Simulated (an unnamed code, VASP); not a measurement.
# HfTi3O8 in VASP and in the unnamed code

INCAR

```
SYSTEM = HfTi3O8
PREC     = Accurate       ! precision mode
ENCUT    = 520            ! plane-wave cutoff, eV
EDIFF    = 1E-6           ! SCF threshold, eV
ISMEAR   = 0              ! smearing method
SIGMA    = 0.01           ! smearing width, eV
LREAL    = .FALSE.        ! projectors in reciprocal space
LASPH    = .TRUE.         ! aspherical terms in the spheres
NELM     = 150            ! most SCF steps
ALGO     = Normal         ! electronic algorithm
ISIF     = 2              ! what is computed and relaxed
LWAVE    = .FALSE.        ! write WAVECAR
LCHARG   = .TRUE.         ! write CHGCAR
MAGMOM   = 0 0 0 0 0 0 0 0 0 0 0 0 0 0 0 0 0 0 0 0 0 0 0 0 0 0 0 0 0 0 0 0 0 0 0 0 ! initial moments
LORBIT   = 11             ! projections on sites
LSORBIT  = .TRUE.         ! spin-orbit coupling
GGA_COMPAT= .FALSE.      
LORBMOM  = .TRUE.       
LMAXMIX  = 4              ! l up to which the mixer works
GGA      = PE             ! functional
LVHAR    = .TRUE.       
NBANDS   = 116            ! bands
KPAR     = 8
```

Contents of KPOINTS:

```
regular mesh
0
G
  6 6 4
  0 0 0
```

Contents of POSCAR:

```
HfTi3O8
1.0
    3.3033061213     -3.2798872153      0.0000000000
    3.3033061213      3.2798872153      0.0000000000
    0.0000000000      0.0000000000      6.0534612629
Ti O Hf
3 8 1
Direct
    0.5000000000      0.5000000000      0.0000000000
    0.0000000000      0.0000000000      0.7553700239
    0.0000000000      0.0000000000      0.2446299761
    0.1946327053      0.1946327053      0.0000000000
    0.8053672947      0.8053672947      0.0000000000
    0.6998449041      0.3001550959      0.7634434712
    0.3001550959      0.6998449041      0.7634434712
    0.1867176041      0.1867176041      0.5000000000
    0.8132823959      0.8132823959      0.5000000000
    0.6998449041      0.3001550959      0.2365565288
    0.3001550959      0.6998449041      0.2365565288
    0.5000000000      0.5000000000      0.5000000000
```

Input for the unnamed code:

```yaml
crystal:
  lattice:
    - [3.3033061213, -3.2798872153, 0.0]
    - [3.3033061213, 3.2798872153, 0.0]
    - [0.0, 0.0, 6.0534612629]
  atoms:
    - { symbol: Ti, position: [0.5, 0.5, 0.0] }
    - { symbol: Ti, position: [0.0, 0.0, 0.7553700239] }
    - { symbol: O, position: [0.1946327053, 0.1946327053, 0.0] }
    - { symbol: O, position: [0.8053672947, 0.8053672947, 0.0] }
    - { symbol: O, position: [0.6998449041, 0.3001550959, 0.7634434712] }
    - { symbol: O, position: [0.3001550959, 0.6998449041, 0.7634434712] }
    - { symbol: Hf, position: [0.5, 0.5, 0.5] }
    - { symbol: Ti, position: [0.0, 0.0, 0.2446299761] }
    - { symbol: O, position: [0.1867176041, 0.1867176041, 0.5] }
    - { symbol: O, position: [0.8132823959, 0.8132823959, 0.5] }
    - { symbol: O, position: [0.6998449041, 0.3001550959, 0.2365565288] }
    - { symbol: O, position: [0.3001550959, 0.6998449041, 0.2365565288] }
kpoints:
  mp_grid: { grid: [6, 6, 4] }
  band_path:
    path:
      - [0.0, 0.0, 0.0]
      - [0.5, 0.5, 0.0]
      - [0.5035322024, 0.4964677976, 0.0]
      - [0.4964677976, -0.4964677976, 0.0]
      - [0.0, 0.0, 0.5]
      - [0.4964677976, -0.4964677976, 0.5]
      - [0.5035322024, 0.4964677976, 0.5]
      - [0.5, 0.5, 0.5]
      - [0.5, 0.0, 0.0]
      - [0.0, 0.5, 0.0]
    npoints: 1
hamiltonian:
  xc: pbe
scf:
  occupations: { method: fixed }
  n_extra_bands: 14
magnetization:
  noncollinear: true
  spin_orbit: true
output:
  forces: true
  stress: true
  eigenvalues: true
```

Alike in both runs: task single point; functional PBE; k mesh 6 × 6 × 4; non-collinear spin, spin-orbit coupling.

```csv
,VASP,unnamed code
version,VASP 6.6.1,unnamed code
potentials or method,"VASP PAW PBE potentials, release 64 (Ti_sv, O, Hf_pv)","plane waves, PAW"
plane-wave cutoff (eV),520,420
occupations,"gaussian, width 0.01 eV",fixed
valence electrons in the cell,94,110
```

```csv
,VASP,unnamed code,unnamed code less VASP
pressure (GPa),4.9,5.1,+0.19
rms of the force components (eV/Å),0.059,0.024,-0.0351
```

VASP's potentials hold 94 valence electrons a cell and the unnamed code's 110, so a difference there can come from the potentials and not from the codes.

How long it took:

- unnamed code: 8.1 s of wall time on 1 NVIDIA H100 GPU, with 2 threads of an AMD EPYC 7R13 (Zen 3).

Each run was timed once on a shared host, so it is rough. A time includes anything else that the run computed. The unnamed code was a development build. These times show the scale of the cost.
